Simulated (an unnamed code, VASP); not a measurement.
**Al3BSb4: VASP beside the unnamed code**

```
Al B Sb
1.0
     5.99667    0.00000    0.00000
     0.00000    5.99667    0.00000
     0.00000    0.00000    5.99667
Al B Sb
3 1 4
Direct
  0.50000 0.00000 0.00000
  0.00000 0.00000 0.50000
  0.00000 0.50000 0.00000
  0.50000 0.50000 0.50000
  0.27124 0.72876 0.27124
  0.27124 0.27124 0.72876
  0.72876 0.72876 0.72876
  0.72876 0.27124 0.27124
```

Alike in both runs: functional PBE; k mesh 6 × 6 × 6; occupations gaussian, width 0.1 eV; no spin polarisation.

The unnamed code relaxed the structure, and its values are those at the end. VASP's run is a single point on that final structure, the one shown.

|  | VASP | unnamed code |
| --- | --- | --- |
| version | VASP 6.6.1 | unnamed code |
| potentials or method | VASP PAW PBE potentials, release 64 (Al, B, Sb), cutoff 500 eV | scalar-relativistic, plane waves, PAW |
| valence electrons in the cell | 32 | 72 |

|  | VASP | unnamed code | unnamed code less VASP |
| --- | --- | --- | --- |
| gap on the k mesh at the Fermi level (eV) | none | none | - |
| pressure (GPa) | 0.2 | 0.0 | -0.20 |

A gap of «none» marks a metal or a gap that the smearing closes. With one functional, cell and mesh, what is left measures potentials, basis and numerics. VASP's potentials hold 32 valence electrons a cell and the unnamed code's 72, so a difference there can come from the potentials and not from the codes.

Spin-orbit coupling is off throughout.

Time and hardware:

- unnamed code: 64 s of wall time on 1 thread of an Intel Xeon Platinum 8488C (Sapphire Rapids), started by `dft run input.yaml --threads 1 --pin off --max-ram 2560MiB --backend cpu --events-out ev --progress --plain --runs-dir out`.

Each run was timed once on a shared host, so it is rough. The unnamed code's time covers its whole relaxation, of 4 steps. The unnamed code was a development build. These times show the scale of the cost.
